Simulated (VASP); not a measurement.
Input of a VASP 6.6.1 run:

Contents of POSCAR:

```
ScCr
1.0
    1.6397133100      2.8400640500      0.0000000000
   -1.6397133100      2.8400640500      0.0000000000
    0.0000000000      0.0000000000      3.2025727300
Sc Cr
1 1
Direct
    0.0000000000      0.0000000000      0.0000000000
    0.6666700000      0.6666600000      0.5000000000
```

INCAR.step1

```
  PREC = Accurate
  ENCUT = 550
  ISMEAR = 0
  SIGMA = 0.2512
  LREAL = F
  LASPH = T
  NELM = 120
  NBANDS = 18
  GGA = PE
  ALGO = Normal
  EDIFF = 1E-5
  LWAVE = T
  LCHARG = F
  GGA_COMPAT = F
```

Contents of INCAR.step2:

```
  PREC = Accurate
  ENCUT = 550
  EDIFF = 1E-6
  ISMEAR = 0
  SIGMA = 0.2512
  LREAL = F
  LASPH = T
  NELM = 120
  ALGO = Normal
  ISIF = 2
  LWAVE = F
  LCHARG = T
  METAGGA = R2SCAN
  LMIXTAU = T
  LELF = T
  LVHAR = T
  NBANDS = 18
  ISTART = 1
  GGA_COMPAT = F
```

File KPOINTS:

```
regular mesh
0
Gamma
  6 6 6
```

Potentials or basis: VASP PAW PBE potentials, release 64 (Sc_sv, Cr_pv).

Command:

```bash
$ cat potpaw_PBE.64/Sc_sv/POTCAR potpaw_PBE.64/Cr_pv/POTCAR > POTCAR
$ cp INCAR.step1 INCAR
$ mpirun -np 1 vasp_std > vasp.out
$ cp INCAR.step2 INCAR
$ mpirun -np 1 vasp_std > vasp.out
```

Task: What does it give for the band gap on the k mesh?

Result: Zero (an odd number of electrons rules out a gap without spin polarisation).

Task: Estimate the pressure.

Result: 21.3 GPa.

Stress tensor (GPa, compression positive):
```
10.94  0.00  0.00
 0.00 10.93  0.00
 0.00  0.00 41.93
```

Caveat: the k points lie up to 0.37 Å⁻¹ apart, too coarse for converged energies and pressures of a metal; so wide a smearing shifts energies and pressures; the PAW data sets were made with another functional, which shifts forces and pressure a little; the run has no spin polarisation. Spin polarisation is off, so any magnetic state and its effect on volume and gap are missing.

The r2SCAN single point behind this (2 atoms in its input) took 2.4 min of wall time on one MPI rank of Intel Xeon 8481C. The host was shared with other jobs, which can slow a run.
